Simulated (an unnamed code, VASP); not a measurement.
# P in VASP and in the unnamed code

```
P
1.0
     1.81702    1.04906    3.09353
    -1.81702    1.04906    3.09353
     0.00000   -2.09811    3.09353
P
2
Direct
  0.23620 0.23620 0.23620
  0.76380 0.76380 0.76380
```

Alike in both runs: task relaxation of cell and atoms; functional PBE; dispersion D3(BJ); k mesh 6 × 6 × 6; occupations gaussian, width 0.1 eV; no spin polarisation.

```csv
,VASP,unnamed code
version,VASP 6.6.1,unnamed code
potentials or method,"VASP PAW PBE potentials, release 64 (P), cutoff 500 eV","scalar-relativistic, plane waves, PAW"
valence electrons in the cell,10,10
```

VASP gave:

* gap on the k mesh at the Fermi level, each at its own relaxed structure (eV): none
* relaxed volume (Å³/atom): 14.94
* relaxed cell length with the largest relative difference (Å): 3.563

**Question.** Which values does the unnamed code return?

**Answer.** gap on the k mesh at the Fermi level, each at its own relaxed structure (eV): none; relaxed volume (Å³/atom): 15.05; relaxed cell length with the largest relative difference (Å): 3.569.

A gap of «none» marks a metal or a gap that the smearing closes.

Noted on VASP's run: the volume moved by over 15 %.

Cost of the runs:

|  | VASP | unnamed code |
| --- | --- | --- |
| wall time | not given | 4.6 s |
| run on | 1 core | 1 thread |
| processor | Intel Xeon Platinum 8259CL (Skylake/Cascade Lake) | Arm Neoverse V2 |
| launch command | `mpirun -np 1 vasp_std > vasp.out` | `dft run input.yaml --threads 1 --pin off --max-ram 2560MiB --backend cpu --events-out ev --progress --plain --runs-dir out` |

Each time is that of a single run on a host shared with other jobs, which can slow it. The unnamed code's time covers its whole relaxation, of 5 steps. The unnamed code was a development build.
